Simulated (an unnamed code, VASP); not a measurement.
Two plane-wave programs on SnO2

The input POSCAR:

```
SnO2
1.0
    4.7602164794      0.0000000000      0.0535524354
    0.0000000000      4.7602164794      0.0000000000
    0.0360063574      0.0000000000      3.2005650981
Sn O
2 4
Direct
    0.0000000000      0.0000000000      0.0000000000
    0.5000000000      0.5000000000      0.5000000000
    0.3058934983      0.3058934983      0.0000000000
    0.1941065017      0.8058934983      0.5000000000
    0.6941065017      0.6941065017      0.0000000000
    0.8058934983      0.1941065017      0.5000000000
```

File INCAR.step1:

```
PREC = Accurate
ENCUT = 520
ISMEAR = 0
SIGMA = 0.05
LREAL = False
LASPH = True
NELM = 80
NBANDS = 35
GGA = PE
ALGO = Normal
EDIFF = 1E-4
LWAVE = True
LCHARG = False
```

Contents of INCAR.step2:

```
PREC = Accurate
ENCUT = 520
EDIFF = 1E-6
ISMEAR = 0
SIGMA = 0.05
LREAL = False
LASPH = True
NELM = 80
ALGO = Normal
ISIF = 2
LWAVE = False
LCHARG = False
METAGGA = R2SCAN
LMIXTAU = True
NBANDS = 35
ISTART = 1
```

File KPOINTS:

```
regular mesh
0
Gamma
  6 6 8
```

Input for the unnamed code:

```yaml
crystal:
  lattice:
    - [4.7602164794, 0.0, 0.0535524354]
    - [0.0, 4.7602164794, 0.0]
    - [0.0360063574, 0.0, 3.2005650981]
  atoms:
    - { symbol: Sn, position: [0.0, 0.0, 0.0] }
    - { symbol: Sn, position: [0.5, 0.5, 0.5] }
    - { symbol: O, position: [0.3058934983, 0.3058934983, 0.0] }
    - { symbol: O, position: [0.1941065017, 0.8058934983, 0.5] }
    - { symbol: O, position: [0.6941065017, 0.6941065017, 0.0] }
    - { symbol: O, position: [0.8058934983, 0.1941065017, 0.5] }
basis:
  ecutwfc: 500
kpoints:
  mp_grid: { grid: [6, 6, 8] }
hamiltonian:
  xc: r2scan
scf:
  occupations: { method: gaussian, width: 0.05 }
output:
  forces: true
  stress: true
  eigenvalues: true
```

Change from the starting cell: strain +0.0225 x Voigt [0, 0, 0, 0, 1, 0], atoms carried along.

Alike in both runs: task single point; functional r2SCAN; k mesh 6 × 6 × 8; occupations gaussian, width 0.05 eV; no spin polarisation.

|  | VASP | unnamed code |
| --- | --- | --- |
| version | VASP 6.6.1 | unnamed code |
| potentials or method | VASP PAW PBE potentials, release 64 (Sn_d, O) | scalar-relativistic, plane waves, PAW |
| plane-wave cutoff (eV) | 520 | 500 |
| valence electrons in the cell | 52 | 52 |

|  | VASP | unnamed code | unnamed code less VASP |
| --- | --- | --- | --- |
| gap on the k mesh at the Fermi level (eV) | 1.79 | 1.77 | -0.026 |
| least direct gap on the mesh (eV) | 1.79 | 1.77 | -0.026 |
| pressure (GPa) | 1.2 | 0.1 | -1.10 |
| traceless stress, the component that is largest in VASP (GPa) | -2.72 | -2.64 | +0.086 |
| rms of the force components (eV/Å) | 0.061 | 0.054 | -0.0069 |

VASP's potentials were made for PBE, not for r2SCAN. Atom by atom the forces differ by 0.014 eV/Å (rms over components).

How long it took:

|  | unnamed code | VASP |
| --- | --- | --- |
| wall time | 13 s | not given |
| run on | 1 thread | 1 core |
| processor | Intel Xeon 6975P-C (Granite Rapids) | virtual AMD Turin |
| launch command | `dft run input.yaml --threads 1 --pin off --max-ram 2560MiB --backend cpu --events-out ev --progress --plain --runs-dir out` | `mpirun -np 1 vasp_std > vasp.out` |

Each run was timed once on a host shared with other jobs, which can slow it. A run may also have computed things that aren't shown. The unnamed code was a development build.
